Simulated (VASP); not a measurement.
# CuCl in VASP: notebook

The runs below take CuCl through single point, with PBE0.

All numbers are computed with VASP 6.6.1; they aren't measurements. Logs are shortened: lines on timing, memory, paths and dates and some standing lists are left out, and cuts for length are marked.

**1. The cell of the first run**

The typed cell holds 2 atoms: a = 3.788 Å, b = 3.788 Å, c = 3.788 Å, α = 60.00°, β = 60.00°, γ = 60.00°.

**2. Single point, PBE0**

POSCAR

```
CuCl
1.0
    1.8942224161      1.0936298218      3.0929521867
   -1.8942224161      1.0936298218      3.0929521867
    0.0000000000     -2.1872596437      3.0929521867
Cu Cl
1 1
Direct
    0.9914879731      0.9914879731      0.9914879731
    0.2415120269      0.2415120269      0.2415120269
```

INCAR.step1

```
SYSTEM = CuCl
ALGO = Normal
EDIFF = 1E-5
ENCUT = 520
GGA = PE
GGA_COMPAT = .FALSE.
ISIF = 2
ISMEAR = 0
LASPH = .TRUE.
LREAL = .FALSE.
LWAVE = .TRUE.
NBANDS = 16
NELM = 120
PREC = Accurate
SIGMA = 0.01
```

INCAR.step2

```
SYSTEM = CuCl
AEXX = 0.25
ALGO = Normal
EDIFF = 1E-6
ENCUT = 520
GGA = PE
GGA_COMPAT = .FALSE.
ISIF = 2
ISMEAR = 0
ISTART = 1
LASPH = .TRUE.
LCHARG = .TRUE.
LELF = .TRUE.
LHFCALC = .TRUE.
LREAL = .FALSE.
LVHAR = .TRUE.
LWAVE = .FALSE.
NBANDS = 16
NELM = 120
PREC = Accurate
PRECFOCK = Normal
SIGMA = 0.01
```

KPOINTS

```
k-points
0
G
  6 6 6
  0 0 0
```

Potentials or basis: VASP PAW PBE potentials, release 64 (Cu, Cl).

The run is started by

```sh
cat potpaw_PBE.64/Cu/POTCAR potpaw_PBE.64/Cl/POTCAR > POTCAR
cp INCAR.step1 INCAR
mpirun -np 1 vasp_std > vasp.out
cp INCAR.step2 INCAR
mpirun -np 1 vasp_std > vasp.out
```

OUTCAR:

```text
SYSTEM = CuCl
   AEXX = 0.25
   EDIFF = 1E-6
   ENCUT = 520
   GGA = PE
   ISIF = 2
   ISMEAR = 0
   ISTART = 1
   LASPH = .TRUE.
   LHFCALC = .TRUE.
   LREAL = .FALSE.
   NELM = 120
   PREC = Accurate
   PRECFOCK = Normal

 ion  position               nearest neighbor table
   1  0.991  0.991  0.991-   2 2.32   2 2.32   2 2.32   2 2.32
   2  0.242  0.242  0.242-   1 2.32   1 2.32   1 2.32   1 2.32

  LATTYP: Found a trigonal (rhomboedric) cell.
 ALAT       =     3.7881998334
 COS(alpha) =     0.4999353237

  Lattice vectors:

 A1 = (   1.8942224161,   1.0936298218,   3.0929521867)
 A2 = (  -1.8942224161,   1.0936298218,   3.0929521867)
 A3 = (   0.0000000000,  -2.1872596437,   3.0929521867)

Analysis of symmetry for initial positions (statically):
=====================================================================
 Subroutine PRICEL returns:
 Original cell was already a primitive cell.

 Routine SETGRP: Setting up the symmetry group for a
 trigonal (rhombohedral) supercell.

 Subroutine GETGRP returns: Found  6 space group operations
 (whereof  6 operations were pure point group operations)
 out of a pool of 12 trial point group operations.

The static configuration has the point symmetry C_3v.

Analysis of symmetry for dynamics (positions and initial velocities):
=====================================================================
 Subroutine PRICEL returns:
 Original cell was already a primitive cell.

 Routine SETGRP: Setting up the symmetry group for a
 trigonal (rhombohedral) supercell.

 Subroutine GETGRP returns: Found  6 space group operations
 (whereof  6 operations were pure point group operations)
 out of a pool of 12 trial point group operations.

The dynamic configuration has the point symmetry C_3v.

 Subroutine INISYM returns: Found  6 space group operations
 (whereof  6 operations are pure point group operations),
 and found     1 'primitive' translations

----------------------------------------------------------------------------------------

                                     Primitive cell

  volume of cell :      38.4438

  direct lattice vectors                    reciprocal lattice vectors
     1.894222416  1.093629822  3.092952187     0.263960555  0.152397697  0.107771900
    -1.894222416  1.093629822  3.092952187    -0.263960555  0.152397697  0.107771900
     0.000000000 -2.187259644  3.092952187     0.000000000 -0.304795395  0.107771900

  length of vectors
     3.788199833  3.788199833  3.788199833     0.323287821  0.323287821  0.323287821
[... 90 lines left out ...]
   TEBEG  =    0.0;   TEEND  =   0.0 temperature during run
   PSTRESS=    0.0 pullay stress
   NELECT =      18.0000    total number of electrons
   NUPDOWN=      -1.0000    fix difference up-down
   EMIN   =  10.00;   EMAX   =-10.00  energy-range for DOS
   EFERMI =   0.00;   METHOD = LEGACY
   ISMEAR =     0;   SIGMA  =   0.01  broadening in eV -4-tet -1-fermi 0-gaus
   EFERMI_NEDOS =   21; number of points for ismear=-14 and -15
   IALGO  =     38    algorithm
   IMIX   =      1    mixing-type and parameters
     AMIX     =   0.40;   BMIX     =  1.00
     AMIX_MAG =   1.60;   BMIX_MAG =  1.00
  volume/ion in A,a.u.               =      19.22       129.72
  Fermi-wavevector in a.u.,A,eV,Ry     =   1.271229  2.402274 21.987325  1.616023
  Thomas-Fermi vector in A             =   2.404173
   LORBIT       =      0    0 simple, 1 ext, 2 COOP (PROOUT), +10 PAW based schemes
   GGA     = PE    functional components
   LHFCALC =     T    Hartree Fock is set to
   PRECFOCK=normal    Normal, Fast or Accurate (Low or Medium for compatibility)
   ENCUT4O =  -1.0   cutoff for four orbital integrals eV
   NKREDX  =     1    reduce k-point grid by
   NKREDY  =     1    reduce k-point grid by
   NKREDZ  =     1    reduce k-point grid by
   AEXX    =    0.2500 exact exchange contribution
   HFSCREEN=    0.0000 screening length (either q_TF or 0.3 A-1)
   HFSCREENC=   0.0000 screening length for correlation (either q_TF or 0.3 A-1)
   ENCUTFOCK=  -1.0 apply spherical cutoff to Coloumb kernel
   IVDW    =     0    specifies the selected vdW correction
   LEPSILON=     F    determine dielectric tensor
   LRPA    =     F    only Hartree local field effects (RPA)
 non-spin polarized calculation
 Gauss-broadening in eV      SIGMA  =   0.01
  energy-cutoff  :      520.00
  volume of cell :       38.44
 maximum number of plane-waves:      1056
  NGX = 24; NGY = 24; NGZ = 24

 number of electron      17.9999990 magnetization

 Free energy of the ion-electron system (eV)
  ---------------------------------------------------
  ext. energy  EPLUGINS =         0.00000000
  ---------------------------------------------------
  free energy    TOTEN  =        -8.09315194 eV

  energy without entropy =       -8.09315194  energy(sigma->0) =       -8.09315194

 E-fermi :   2.7049     XC(G=0):  -7.5001

 val. band max:        2.5431300970   @ k =   0.0000   0.0000   0.0000
 cond. band min:       5.6396850618   @ k =   0.0000   0.0000   0.0000
 fundamental gap:      3.0965549647
 Fermi energy:         2.7049139148

 k-point     1 :       0.0000    0.0000    0.0000
  band No.  band energies     occupation
      1     -15.6326      2.00000
      2      -2.6046      2.00000
      3      -2.6046      2.00000
      4      -2.6039      2.00000
      5       0.5768      2.00000
      6       0.5768      2.00000
[... 433 lines left out ...]
      3      -3.0119      2.00000
      4      -2.5806      2.00000
      5       0.4437      2.00000
      6       0.5254      2.00000
[... 8 lines left out ...]
     15      19.3354      0.00000
     16      19.3758      0.00000

 [... further k-points ...]

------------------------ aborting loop because EDIFF is reached ----------------------------------------

  FORCE on cell =-STRESS in cart. coord.  units (eV):
  Direction    XX          YY          ZZ          XY          YZ          ZX
  --------------------------------------------------------------------------------------
  -------------------------------------------------------------------------------------
  Total        0.5188584      0.5188584      0.5191600     -0.0000000     -0.0000000     -0.0000000
  in kB       21.6238803     21.6238803     21.6364512     -0.0000000     -0.0000000     -0.0000000
  external PRESSURE =      21.6280706 kB  Pullay stress =       0.0000000 kB

 VOLUME and BASIS-vectors are now :
 -----------------------------------------------------------------------------
  energy-cutoff  :      520.00
  volume of cell :       38.44
      direct lattice vectors                 reciprocal lattice vectors
     1.894222416  1.093629822  3.092952187     0.263960555  0.152397697  0.107771900
    -1.894222416  1.093629822  3.092952187    -0.263960555  0.152397697  0.107771900
     0.000000000 -2.187259644  3.092952187     0.000000000 -0.304795395  0.107771900

 POSITION                                       TOTAL-FORCE (eV/Angst)
 -----------------------------------------------------------------------------------
      0.00000     -0.00000      9.19987        -0.000000     -0.000000      0.000063
      0.00000     -0.00000      2.24096         0.000000      0.000000     -0.000063
 -----------------------------------------------------------------------------------
    total drift:                                0.000025      0.000065      0.000018

  FREE ENERGIE OF THE ION-ELECTRON SYSTEM (eV)
  ---------------------------------------------------
  free  energy   TOTEN  =        -8.0931519442 eV

  energy  without entropy=       -8.0931519442  energy(sigma->0) =       -8.09315194
```

OUTCAR.step1:

```text
SYSTEM = CuCl
   EDIFF = 1E-5
   ENCUT = 520
   GGA = PE
   ISIF = 2
   ISMEAR = 0
[... 679 lines left out ...]
      0.00000     -0.00000      9.19987         0.000000     -0.000000      0.000019
      0.00000     -0.00000      2.24096         0.000000      0.000000     -0.000019
 -----------------------------------------------------------------------------------
    total drift:                                0.000000      0.000000      0.000020

  FREE ENERGIE OF THE ION-ELECTRON SYSTEM (eV)
  ---------------------------------------------------
  free  energy   TOTEN  =        -6.3315481213 eV

  energy  without entropy=       -6.3315481213  energy(sigma->0) =       -6.33154812
```

OSZICAR.step1:

```text
N       E                     dE             d eps       ncg     rms          rms(c)
DAV:   1     0.114655544331E+03    0.11466E+03   -0.84629E+03  1032   0.142E+03
DAV:   2     0.286280902338E+01   -0.11179E+03   -0.10275E+03  1104   0.263E+02
DAV:   3    -0.633089116216E+01   -0.91937E+01   -0.90670E+01  1384   0.786E+01
DAV:   4    -0.654285795386E+01   -0.21197E+00   -0.21181E+00  1120   0.117E+01
DAV:   5    -0.655131728471E+01   -0.84593E-02   -0.84584E-02  1536   0.262E+00    0.556E+00
DAV:   6    -0.641877102991E+01    0.13255E+00   -0.15142E+00  1184   0.333E+01    0.325E+00
DAV:   7    -0.633340265176E+01    0.85368E-01   -0.47578E-01  1064   0.185E+01    0.191E+00
DAV:   8    -0.633166653469E+01    0.17361E-02   -0.14792E-02  1568   0.119E+00    0.706E-01
DAV:   9    -0.633145308442E+01    0.21345E-03   -0.32435E-03  1288   0.154E+00    0.637E-02
DAV:  10    -0.633149930996E+01   -0.46226E-04   -0.45857E-04  1608   0.399E-01    0.365E-02
DAV:  11    -0.633155029524E+01   -0.50985E-04   -0.95266E-05  1376   0.126E-01    0.179E-02
DAV:  12    -0.633154812135E+01    0.21739E-05   -0.32995E-06  1000   0.315E-02
   1 F= -.63315481E+01 E0= -.63315481E+01  d E =-.935496E-14
```

It took 87 min on 1 thread of Intel Xeon Platinum 8488C (Sapphire Rapids), shared host; peak memory 0.19 GiB.

Results:

- Free energy: -8.0932 eV
- Pressure: 2.2 GPa
- Band gap on the k mesh: 3.10 eV

Levels at points of the mesh, in eV from the valence-band top:
```tsv
k point	band 5	band 6	band 7	band 8	band 9	band 10	band 11	band 12	band 13	band 14
(0.00, 0.00, 0.00)	-1.97	-1.97	0.00	0.00	0.00	3.10	9.42	9.42	9.42	14.61
(0.50, 0.00, 0.00)	-1.89	-1.89	-1.83	-0.71	-0.71	5.58	9.56	9.83	9.83	14.79
(0.50, 0.50, 0.00)	-2.07	-1.78	-1.72	-1.49	-1.49	5.72	7.20	11.68	14.20	14.20
(0.50, 0.50, 0.50)	-1.89	-1.89	-1.83	-0.71	-0.71	5.58	9.56	9.82	9.82	14.79
```

Caveat: the PAW data sets were made with another functional, which shifts forces and pressure a little.

**3. Single point, PBE0**

POSCAR is that of step 2.

INCAR.step1 is that of step 2.

INCAR.step2 is that of step 2.

KPOINTS is that of step 2.

Potentials or basis: VASP PAW PBE potentials, release 64 (Cu, Cl).

The run is started by

```sh
cat potpaw_PBE.64/Cu/POTCAR potpaw_PBE.64/Cl/POTCAR > POTCAR
cp INCAR.step1 INCAR
mpirun -np 1 vasp_std > vasp.out
cp INCAR.step2 INCAR
mpirun -np 1 vasp_std > vasp.out
```

It took 62 min on 1 thread of Intel Xeon Platinum 8488C (Sapphire Rapids), shared host; peak memory 0.19 GiB.

It converged, with:

| Property | Result |
| --- | --- |
| Free energy | -8.0932 eV |
| Pressure | 2.2 GPa |
| Band gap on the k mesh | 3.10 eV |

Levels at points of the mesh, in eV from the valence-band top:
| k point | band 5 | band 6 | band 7 | band 8 | band 9 | band 10 | band 11 | band 12 | band 13 | band 14 |
| --- | --- | --- | --- | --- | --- | --- | --- | --- | --- | --- |
| (0.00, 0.00, 0.00) | -1.97 | -1.97 | 0.00 | 0.00 | 0.00 | 3.10 | 9.42 | 9.42 | 9.42 | 14.61 |
| (0.50, 0.00, 0.00) | -1.89 | -1.89 | -1.83 | -0.71 | -0.71 | 5.58 | 9.56 | 9.83 | 9.83 | 14.79 |
| (0.50, 0.50, 0.00) | -2.07 | -1.78 | -1.72 | -1.49 | -1.49 | 5.72 | 7.20 | 11.68 | 14.20 | 14.20 |
| (0.50, 0.50, 0.50) | -1.89 | -1.89 | -1.83 | -0.71 | -0.71 | 5.58 | 9.56 | 9.82 | 9.82 | 14.79 |

Caveat: the PAW data sets were made with another functional, which shifts forces and pressure a little.
